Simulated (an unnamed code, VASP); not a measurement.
## One calculation of CuO, two programs

The input INCAR:

```
PREC = Accurate
ENCUT = 820
EDIFF = 1E-6
ISMEAR = 0
SIGMA = 0.1
LREAL = False
LASPH = True
NELM = 200
ALGO = Normal
ISIF = 2
LWAVE = False
LCHARG = False
ISPIN = 2
MAGMOM = -1 -1 0 0
LORBIT = 11
LMAXMIX = 4
GGA = PE
NBANDS = 37
GGA_COMPAT = False
```

KPOINTS

```
regular mesh
0
Gamma
  6 6 4
```

Contents of POSCAR:

```
CuO
1.0
    1.9909679900     -2.1535499100      0.0000000000
    1.9909679900      2.1535499100      0.0000000000
    0.0000000000      0.0000000000      5.1559281300
Cu O
2 2
Direct
    0.0000000000      0.5000000000      0.5000000000
    0.5000000000      0.0000000000      0.0000000000
    0.5000000000      0.5000000000      0.7500000000
    0.5000000000      0.5000000000      0.2500000000
```

Input for the unnamed code:

```yaml
crystal:
  lattice:
    - [1.99096799, -2.15354991, 0.0]
    - [1.99096799, 2.15354991, 0.0]
    - [0.0, 0.0, 5.15592813]
  atoms:
    - { symbol: Cu, position: [0.0, 0.5, 0.5], spin: -1.0 }
    - { symbol: Cu, position: [0.5, 0.0, 0.0], spin: -1.0 }
    - { symbol: O, position: [0.5, 0.5, 0.75] }
    - { symbol: O, position: [0.5, 0.5, 0.25] }
basis:
  ecutwfc: 420
kpoints:
  mp_grid: { grid: [6, 6, 4] }
hamiltonian:
  xc: pbe
scf:
  occupations: { method: gaussian, width: 0.1 }
  lower_state_search: "off"
output:
  forces: true
  stress: true
  eigenvalues: true
  populations: true
magnetization:
  spin_polarized: true
```

Alike in both runs: task single point; functional PBE; k mesh 6 × 6 × 4; occupations gaussian, width 0.1 eV; collinear spin.

```csv
,VASP,unnamed code
version,VASP 6.6.1,unnamed code
potentials or method,"VASP PAW PBE potentials, release 64 (Cu_sv_GW, O)","scalar-relativistic, plane waves, PAW"
plane-wave cutoff (eV),820,420
valence electrons in the cell,50,50
```

```csv
,VASP,unnamed code,unnamed code less VASP
gap on the k mesh at the Fermi level (eV),none,none,-
pressure (GPa),0.6,1.4,+0.72
"traceless stress, the component that is largest in VASP (GPa)",-0.52,-0.50,+0.016
net moment per atom (μB),0.00,0.00,0.000
```

A gap of «none» marks a metal or a gap that the smearing closes. The unnamed code's warnings: seeded moment not kept.

Run times:

- unnamed code: 12 s of wall time on 1 thread of an Arm Neoverse V1, started by `dft run input.yaml --threads 1 --pin off --max-ram 2560MiB --backend cpu --events-out ev --progress --plain --runs-dir out`.

Each run was timed once on a shared host, so it is rough. A run may also have computed things that aren't shown. The unnamed code was a development build. These times show the scale of the cost.
